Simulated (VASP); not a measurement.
# Ta3Al4N4 (an interface model) in VASP: further runs, part 2 of 2

VASP 6.6.1. Earlier steps stand in the parts before.

## (3) Single point, LDA

Input file INCAR:

```
SYSTEM = Ta3Al4N4
PREC     = Accurate       ! precision mode
ENCUT    = 520            ! plane-wave cutoff, eV
EDIFF    = 1E-6           ! SCF threshold, eV
ISMEAR   = 1              ! smearing method
SIGMA    = 0.1            ! smearing width, eV
LREAL    = .False.        ! projectors in reciprocal space
LASPH    = .True.         ! aspherical terms in the spheres
NELM     = 120            ! most SCF steps
ALGO     = Normal         ! electronic algorithm
ISIF     = 2              ! what is computed and relaxed
LWAVE    = .False.        ! write WAVECAR
LCHARG   = .False.        ! write CHGCAR
LDIPOL   = .True.       
IDIPOL   = 3            
DIPOL    = 0.5 0.5 0.463
NBANDS   = 44             ! bands
GGA_COMPAT= .False.      
NELMDL   = -8
```

Input file KPOINTS:

```
regular mesh
0
Gamma
  15 15 1
  0 0 0
```

Input file POSCAR:

```
Ta3Al4N4
1.0
    2.9080631866      0.0000000000      0.0000000000
   -1.4540315933      2.5184565954      0.0000000000
    0.0000000000      0.0000000000     28.3988746563
N Ta Al
4 3 4
Direct
    0.3333333333      0.6666666667      0.2112759774
    0.3333333333      0.6666666667      0.3029989204
    0.3333333333      0.6666666667      0.4018815483
    0.3333333333      0.6666666667      0.5013858053
    0.0000000000      0.0000000000      0.2478120289
    0.0000000000      0.0000000000      0.3509420075
    0.0000000000      0.0000000000      0.4511357612
    0.6666666667      0.3333333333      0.5403284203
    0.3333333333      0.6666666667      0.6169230809
    1.0000000000      0.0000000000      0.6927722905
    0.6666666667      0.3333333333      0.7702184524
```

Potentials or basis: VASP PAW LDA potentials, release 64 (N, Ta_pv, Al).

Launch:

```console
cat potpaw_LDA.64/N/POTCAR potpaw_LDA.64/Ta_pv/POTCAR potpaw_LDA.64/Al/POTCAR > POTCAR
mpirun -np 1 vasp_std > vasp.out
```

OUTCAR:

```text
SYSTEM = Ta3Al4N4
   PREC = Accurate
   ENCUT = 520
   EDIFF = 1E-6
   ISMEAR = 1
   LREAL = .False.
   LASPH = .True.
   NELM = 120
   ISIF = 2
   NELMDL = -8

 ion  position               nearest neighbor table
   1  0.333  0.667  0.211-   5 1.97   5 1.97   5 1.97
   2  0.333  0.667  0.303-   6 2.16   6 2.16   6 2.16   5 2.30   5 2.30   5 2.30
   3  0.333  0.667  0.402-   7 2.19   7 2.19   7 2.19   6 2.22   6 2.22   6 2.22
   4  0.333  0.667  0.501-   8 2.01   8 2.01   8 2.01   7 2.20   7 2.20   7 2.20
   5  0.000  0.000  0.248-   1 1.97   1 1.97   1 1.97   2 2.30   2 2.30   2 2.30   6 2.93
   6  0.000  0.000  0.351-   2 2.16   2 2.16   2 2.16   3 2.22   3 2.22   3 2.22   7 2.85   5 2.93

   7  0.000  0.000  0.451-   3 2.19   3 2.19   3 2.19   4 2.20   4 2.20   4 2.20   6 2.85   8 3.04
                             8 3.04   8 3.04
   8  0.667  0.333  0.540-   4 2.01   4 2.01   4 2.01   9 2.75   9 2.75   9 2.75   7 3.04   7 3.04
                             7 3.04
   9  0.333  0.667  0.617-  10 2.73  10 2.73  10 2.73   8 2.75   8 2.75   8 2.75
  10  0.000  0.000  0.693-   9 2.73   9 2.73   9 2.73  11 2.77  11 2.77  11 2.77
  11  0.667  0.333  0.770-  10 2.77  10 2.77  10 2.77

  LATTYP: Found a hexagonal cell.
 ALAT       =     2.9080631866
 C/A-ratio  =     9.7655631374

  Lattice vectors:

 A1 = (   2.9080631866,   0.0000000000,   0.0000000000)
 A2 = (  -1.4540315933,   2.5184565954,   0.0000000000)
 A3 = (   0.0000000000,   0.0000000000,  28.3988746563)

Analysis of symmetry for initial positions (statically):
=====================================================================
 Subroutine PRICEL returns:
 Original cell was already a primitive cell.

 Routine SETGRP: Setting up the symmetry group for a
 hexagonal supercell.

 Subroutine GETGRP returns: Found  6 space group operations
 (whereof  6 operations were pure point group operations)
 out of a pool of 24 trial point group operations.
[... 168 lines left out ...]
 maximum number of plane-waves:      5697
 NGX is ok and might be reduce to    24
   NGX = 11   NGY = 11   NGZ =105

 dipolmoment           0.000000      0.000000      0.018622 electrons x Angstroem

 number of electron      65.0000003 magnetization

 dipolmoment           0.000000      0.000000     -0.109079 electrons x Angstroem

 Free energy of the ion-electron system (eV)
  ---------------------------------------------------
  ext. energy  EPLUGINS =         0.00000000
  ---------------------------------------------------
  free energy    TOTEN  =       -99.26977501 eV

  energy without entropy =      -99.26805608  energy(sigma->0) =      -99.26920203

 E-fermi :   3.2979     XC(G=0):  -8.2148

 val. band max:        3.2905187155   @ k =   0.0000   0.0000   0.0000
 cond. band min:       3.3089419146   @ k =   0.3333   0.1333   0.0000
 fundamental gap:      0.0184231990
 Fermi energy:         3.2979282482

 k-point     1 :       0.0000    0.0000    0.0000
  band No.  band energies     occupation
      1     -32.2643      2.00000
      2     -31.7317      2.00000
      3     -31.3443      2.00000
      4     -31.2756      2.00000
      5     -31.2756      2.00000
      6     -30.9049      2.00000
[... 1117 lines left out ...]
     43       7.2078      0.00000
     44       7.6558      0.00000

 [... further k-points ...]

------------------------ aborting loop because EDIFF is reached ----------------------------------------

 vacuum level on the upper side and lower side of the slab       (xc-potential included)        -1.636         1.168

  FORCE on cell =-STRESS in cart. coord.  units (eV):
  Direction    XX          YY          ZZ          XY          YZ          ZX
  --------------------------------------------------------------------------------------
  -------------------------------------------------------------------------------------
  Total        3.9467451      3.9467451      0.9737678      0.0000000      0.0000000      0.0000000
  in kB       30.4025643     30.4025643      7.5011275      0.0000000      0.0000000      0.0000000
  external PRESSURE =      22.7687521 kB  Pullay stress =       0.0000000 kB

 VOLUME and BASIS-vectors are now :
 -----------------------------------------------------------------------------
  energy-cutoff  :      520.00
  volume of cell :      207.99
      direct lattice vectors                 reciprocal lattice vectors
     2.908063187  0.000000000  0.000000000     0.343871483  0.198534293  0.000000000
    -1.454031593  2.518456595  0.000000000     0.000000000  0.397068586  0.000000000
     0.000000000  0.000000000 28.398874656     0.000000000  0.000000000  0.035212663

 POSITION                                       TOTAL-FORCE (eV/Angst)
 -----------------------------------------------------------------------------------
     -0.00000      1.67897      6.00000         0.000000      0.000000     -0.200616
     -0.00000      1.67897      8.60483         0.000000     -0.000000     -0.025291
     -0.00000      1.67897     11.41298         0.000000     -0.000000     -0.013343
     -0.00000      1.67897     14.23879        -0.000000     -0.000000      0.072127
      0.00000      0.00000      7.03758        -0.000000      0.000000      0.113386
      0.00000      0.00000      9.96636        -0.000000     -0.000000      0.011779
      0.00000      0.00000     12.81175         0.000000      0.000000      0.016768
      1.45403      0.83949     15.34472         0.000000      0.000000      0.013533
     -0.00000      1.67897     17.51992        -0.000000      0.000000     -0.006163
      0.00000      0.00000     19.67395         0.000000      0.000000      0.004567
      1.45403      0.83949     21.87334         0.000000      0.000000      0.013253
 -----------------------------------------------------------------------------------
    total drift:                                0.000000     -0.000000     -0.000287

  FREE ENERGIE OF THE ION-ELECTRON SYSTEM (eV)
  ---------------------------------------------------
  free  energy   TOTEN  =       -99.2697750103 eV

  energy  without entropy=      -99.2680560807  energy(sigma->0) =      -99.26920203

 vacuum level on the upper side and lower side of the slab         6.926         9.899
```

OSZICAR:

```text
N       E                     dE             d eps       ncg     rms          rms(c)
DAV:   1     0.487853359195E+03    0.48785E+03   -0.32846E+04  2600   0.133E+03
DAV:   2    -0.688945334902E+02   -0.55675E+03   -0.53424E+03  2832   0.345E+02
DAV:   3    -0.108928976299E+03   -0.40034E+02   -0.39345E+02  3008   0.881E+01
[... 38 lines left out ...]
DAV:  42    -0.992697652689E+02   -0.11061E-04   -0.24791E-06  2388   0.753E-03    0.184E-01
DAV:  43    -0.992697692317E+02   -0.39628E-05   -0.68577E-07  1884   0.434E-03    0.185E-01
DAV:  44    -0.992697717237E+02   -0.24920E-05   -0.37818E-07  1796   0.360E-03    0.187E-01
DAV:  45    -0.992697742153E+02   -0.24917E-05   -0.16371E-07  1776   0.184E-03    0.188E-01
DAV:  46    -0.992697750103E+02   -0.79496E-06   -0.23154E-07  1928   0.415E-03
   1 F= -.99269775E+02 E0= -.99269202E+02  d E =-.171893E-02
```

It took 32 min on 1 thread of Intel Xeon 8259CL, shared host; peak memory 0.42 GiB.

Results:

| Quantity | Value |
| --- | --- |
| Free energy | -99.2698 eV |
| Largest force | 0.201 eV/Å |
| Band gap on the k mesh | zero (an odd number of electrons rules out a gap without spin polarisation) |

Forces in eV/Å, atoms in the order of the input:
```
N    0.000  0.000 -0.201
N    0.000  0.000 -0.025
N    0.000  0.000 -0.013
N    0.000  0.000  0.072
Ta   0.000  0.000  0.113
Ta   0.000  0.000  0.012
Ta   0.000  0.000  0.017
Al   0.000  0.000  0.014
Al   0.000  0.000 -0.006
Al   0.000  0.000  0.005
Al   0.000  0.000  0.013
```

Caveat: spin-orbit coupling is left out, which moves the levels of the heavy elements.

The gap in the log of VASP goes by the Fermi energy; the results here count the filled bands.